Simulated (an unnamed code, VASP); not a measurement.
# PbSO: VASP beside the unnamed code

```
Pb O S
1.0
     3.47975    0.00000    0.00000
    -1.73987    3.01355    0.00000
     0.00000    0.00000   29.78068
Pb O S
1 1 1
Direct
  0.33333 0.66667 0.31001
  0.66667 0.33333 0.34696
  0.66667 0.33333 0.24966
```

Alike in both runs: task single point; functional r2SCAN; k mesh 12 × 12 × 1; occupations fermi-dirac, width 0.02 eV; no spin polarisation.

|  | VASP | unnamed code |
| --- | --- | --- |
| version | VASP 6.6.1 | unnamed code |
| potentials or method | VASP PAW PBE potentials, release 64 (Pb_d, O, S) | plane waves, PAW |
| plane-wave cutoff (eV) | 520 | 500 |
| valence electrons in the cell | 26 | 26 |

```csv
,VASP,unnamed code,unnamed code less VASP
rms of the force components (eV/Å),0.032,0.000,-0.0314
```

VASP's potentials were made for PBE, not for r2SCAN. Atom by atom the forces differ by 0.031 eV/Å (rms over components).

Neither program's run includes spin-orbit coupling.

How long it took:

- unnamed code: 21 s of wall time on 2 threads of an Arm Neoverse V1, started by `dft run input.yaml --threads 2 --pin off --max-ram 2764MiB --backend cpu --events-out ev --progress --plain --runs-dir out`.

Each time is that of a single run on a host shared with other jobs, which can slow it. A run may also have computed things that aren't shown. The unnamed code was a development build.
